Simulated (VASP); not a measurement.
Crystal: ScIr.

```
Sc Ir
1.0
     3.20600    0.00000    0.00000
     0.00000    3.20600    0.00000
     0.00000    0.00000    3.20600
Sc Ir
1 1
Direct
  0.50000 0.50000 0.50000
  0.00000 0.00000 0.00000
```

- Program: VASP 6.6.1
- Task: relaxation of cell and atoms
- Functional: LDA
- Potentials or basis: VASP PAW LDA potentials, release 64 (Sc_sv, Ir_sv_GW)
- Cutoff: 560 eV
- k mesh: 9 × 9 × 9
- Occupations: fermi-dirac, width 0.1 eV
- Spin: no spin polarisation

At the start: pressure -7.3 GPa; volume 16.48 Å³/atom.

**Question.** Where does the relaxation end?

**Answer.** Over 4 steps the energy falls by 15.1 meV/atom and the volume is 15.84 Å³/atom (-3.9 %); space group Pm-3m (No. 221, to 0.1 Å) before and after.

The path:
```
step  energy change (eV)  largest force (eV/Å)  pressure (GPa)  volume (Å³)
   1              0.0000                0.0000           -7.29        32.95
   2              0.0749                0.0000           16.49        29.50
   3             -0.0302                0.0000           -0.21        31.70
   4             -0.0302                0.0000            0.04        31.67
```

Final structure:
```xyz
2
Lattice="3.1639 0.0000 0.0000 0.0000 3.1639 0.0000 0.0000 0.0000 3.1639" Properties=species:S:1:pos:R:3 pbc="T T T"
Sc    1.5819    1.5819    1.5819
Ir    0.0000    0.0000    0.0000
```

The LDA cell relaxation behind this (2 atoms in its input) needed 55 s of wall time on one MPI rank of Intel Xeon Platinum 8488C (Sapphire Rapids). The command was `mpirun -np 1 vasp_std > vasp.out`. The host was shared with other jobs, which can slow a run.
